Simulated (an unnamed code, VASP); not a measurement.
Two plane-wave programs on NaTaSe2

```xyz
4
Lattice="4.1598 0.0000 0.0000 0.0000 4.1598 0.0000 0.0000 0.0000 6.6920" Properties=species:S:1:pos:R:3 pbc="T T T"
Na    0.0000    0.0000    3.3460
Ta    2.0799    2.0799    0.0000
Se    2.0799    2.0799    3.3460
Se    0.0000    0.0000    0.0000
```

Alike in both runs: task single point; functional PBE; k mesh 4 × 4 × 4; occupations gaussian, width 0.1 eV; collinear spin.

|  | VASP | unnamed code |
| --- | --- | --- |
| version | VASP 6.6.1 | unnamed code |
| potentials or method | VASP PAW PBE potentials, release 64 (Na_pv, Ta_pv, Se) | scalar-relativistic, plane waves, PAW |
| plane-wave cutoff (eV) | 520 | 420 |
| valence electrons in the cell | 30 | 54 |

VASP gave:

```
gap on the k mesh at the Fermi level (eV)                     : none
pressure (GPa)                                                : -10.8
traceless stress, the component that is largest in VASP (GPa) : -1.80
net moment per atom (μB)                                      : 0.34
size of the moment on the site where the two differ most (μB) : 0.15
```

**Question.** Estimate the unnamed code's values.

**Answer.** gap on the k mesh at the Fermi level (eV): none; pressure (GPa): -10.9; traceless stress, the component that is largest in VASP (GPa): -1.78; net moment per atom (μB): 0.34; size of the moment on the site where the two differ most (μB): 0.18.

Site moments also hang on the region over which each program counts them. A gap of «none» marks a metal or a gap that the smearing closes. The functional is the same, so the differences come from potentials, cutoffs and numerics. VASP's potentials hold 30 valence electrons a cell and the unnamed code's 54, so a difference there can come from the potentials and not from the codes.

The k mesh is coarse, so the values compare programs but aren't converged. Neither program's run includes spin-orbit coupling.

Cost of the runs:

- unnamed code: 10 s of wall time on 1 thread of an AMD EPYC 7R43 (Zen 3), started by `dft run input.yaml --threads 1 --pin off --max-ram 2048MiB --backend cpu --events-out ev --progress --plain --runs-dir out`.

Each time is that of a single run on a host shared with other jobs, which can slow it. A time includes anything else that the run computed. The unnamed code was a development build. These times show the scale of the cost.
